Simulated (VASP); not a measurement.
Write the native input for VASP 6.6.1 that does the following.

| Property | Result |
| --- | --- |
| Task | relaxation of the atoms |
| Functional | PBEsol |
| Potentials or basis | VASP PAW PBE potentials, release 64 (N, Hf_pv) |
| Cutoff | 520 eV |
| k mesh | 9 × 9 × 1 |
| Occupations | gaussian, width 0.1 eV |
| Spin | no spin polarisation |
| Dipole correction | yes |
| Atoms held fixed (from 0) | [0, 1, 3] |
| Further INCAR settings | ALGO = Normal; EDIFF = 1e-06; IBRION = 2; EDIFFG = -0.03; NSW = 90 |

The structure of HfN lies in POSCAR:

```
HfN
1.0
    3.1830776028      0.0000000000      0.0000000000
   -1.5915388014      2.7566260662      0.0000000000
    0.0000000000      0.0000000000     23.4974299488
N Hf
3 3
Selective dynamics
Direct
    0.3333333333      0.6666666667      0.3617416891  F F F
    0.0000000000      0.0000000000      0.4723483378  F F F
    0.6666666667      0.3333333333      0.5829549865  T T T
    0.6666666667      0.3333333333      0.4170450135  F F F
    0.3333333333      0.6666666667      0.5276516622  T T T
    0.0000000000      0.0000000000      0.6382583109  T T T
```

The input as run:

INCAR

```
SYSTEM = HfN
  PREC = Accurate
  ENCUT = 520
  EDIFF = 1E-6
  ISMEAR = 0
  SIGMA = 0.1
  LREAL = .False.
  LASPH = .True.
  NELM = 60
  ALGO = Normal
  ISIF = 2
  LWAVE = .False.
  LCHARG = .False.
  LDIPOL = .True.
  IDIPOL = 3
  DIPOL = 0.5 0.5 0.500
  GGA = PS
  IBRION = 2
  NSW = 90
  EDIFFG = -0.03
```

KPOINTS

```
Automatic mesh
0
Gamma
  9 9 1
  0 0 0
```

Potentials or basis: VASP PAW PBE potentials, release 64 (N, Hf_pv).

Run with:

```console
$ cat potpaw_PBE.64/N/POTCAR potpaw_PBE.64/Hf_pv/POTCAR > POTCAR
$ mpirun -np 1 vasp_std > vasp.out
```

Results of the run:

The energy gained by relaxing is 5.5 meV/atom. The ionic steps are 7 and the band gap on the k mesh is zero (an odd number of electrons rules out a gap without spin polarisation).

Caveat: spin-orbit coupling is left out, which moves the levels of the heavy elements; an odd number of electrons without spin polarisation forces a metal; a magnetic or distorted state may lie lower.

Run time: 16 min on 1 thread of Intel Xeon 8481C, with other jobs on the host, peak memory 0.35 GiB.
